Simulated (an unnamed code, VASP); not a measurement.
One calculation of HPbNO4, two programs

Contents of INCAR:

```
ALGO = Normal
EDIFF = 1E-7
ENCUT = 520
GGA = PE
ISIF = 2
ISMEAR = -1
LASPH = T
LCHARG = F
LREAL = F
LWAVE = F
NBANDS = 31
NELM = 60
PREC = Accurate
SIGMA = 0.05
```

Contents of KPOINTS:

```
k-points
0
Gamma
  5 4 4
```

POSCAR

```
HPbNO4
1.0
    3.9047568687      0.1457328486      0.0913059255
   -0.2565319610      5.5997117617      0.1668774854
   -0.4883124379     -1.9525608030      5.7955250797
H Pb N O
1 1 1 4
Direct
    0.1091300000      0.6571800000      0.5446300000
    0.6102900000      0.5212700000      0.1510000000
    0.9158000000      0.9626300000      0.9586700000
    0.0138400000      0.1363900000      0.8808400000
    0.7239800000      0.0105700000      0.1285800000
    0.0038900000      0.7373200000      0.8704300000
    0.1192700000      0.5932400000      0.3765100000
```

File input.yaml:

```yaml
crystal:
  lattice:
    - [3.9047568687, 0.1457328486, 0.0913059255]
    - [-0.256531961, 5.5997117617, 0.1668774854]
    - [-0.4883124379, -1.952560803, 5.7955250797]
  atoms:
    - { symbol: H, position: [0.10913, 0.65718, 0.54463] }
    - { symbol: Pb, position: [0.61029, 0.52127, 0.151] }
    - { symbol: "N", position: [0.9158, 0.96263, 0.95867] }
    - { symbol: O, position: [0.01384, 0.13639, 0.88084] }
    - { symbol: O, position: [0.72398, 0.01057, 0.12858] }
    - { symbol: O, position: [0.00389, 0.73732, 0.87043] }
    - { symbol: O, position: [0.11927, 0.59324, 0.37651] }
kpoints:
  mp_grid: { grid: [5, 4, 4] }
scf:
  occupations: { method: fermi_dirac, width: 0.05 }
hamiltonian:
  xc: pbe
  pseudopotentials: { kind: all_electron, lapw: { basis_error: 0.003 } }
output:
  forces: true
  stress: true
  eigenvalues: true
```

Change from the starting cell: volume scaled by 1.04.

Alike in both runs: task single point; functional PBE; k mesh 5 × 4 × 4; occupations fermi-dirac, width 0.05 eV; no spin polarisation.

|  | VASP | unnamed code |
| --- | --- | --- |
| version | VASP 6.6.1 | unnamed code |
| potentials or method | VASP PAW PBE potentials, release 64 (H, Pb_d, N, O), cutoff 520 eV | all-electron LAPW, scalar-relativistic |

The unnamed code gave:

* gap on the k mesh at the Fermi level (eV): 3.10
* least direct gap on the mesh (eV): 3.18
* pressure (GPa): -2.8
* traceless stress, the component that is largest in VASP (GPa): 1.34
* rms of the force components (eV/Å): 0.410

Question: Estimate VASP's values.

Answer: gap on the k mesh at the Fermi level (eV): 3.08; least direct gap on the mesh (eV): 3.15; pressure (GPa): -2.3; traceless stress, the component that is largest in VASP (GPa): 0.90; rms of the force components (eV/Å): 0.265.

Atom by atom the forces differ by 0.150 eV/Å (rms over components). The unnamed code ran all-electron here, and VASP with PAW potentials.

Spin-orbit coupling is off throughout.

How long it took:

- unnamed code: 58 s of wall time on 8 threads of an Intel Xeon Platinum 8488C (Sapphire Rapids), started by `dft run input.yaml --threads 8 --pin off --max-ram 24576MiB --backend cpu --events-out ev --progress --plain --runs-dir out`.

Each time is that of a single run on a host shared with other jobs, which can slow it. A run may also have computed things that aren't shown. The unnamed code was a development build. These times show the scale of the cost.
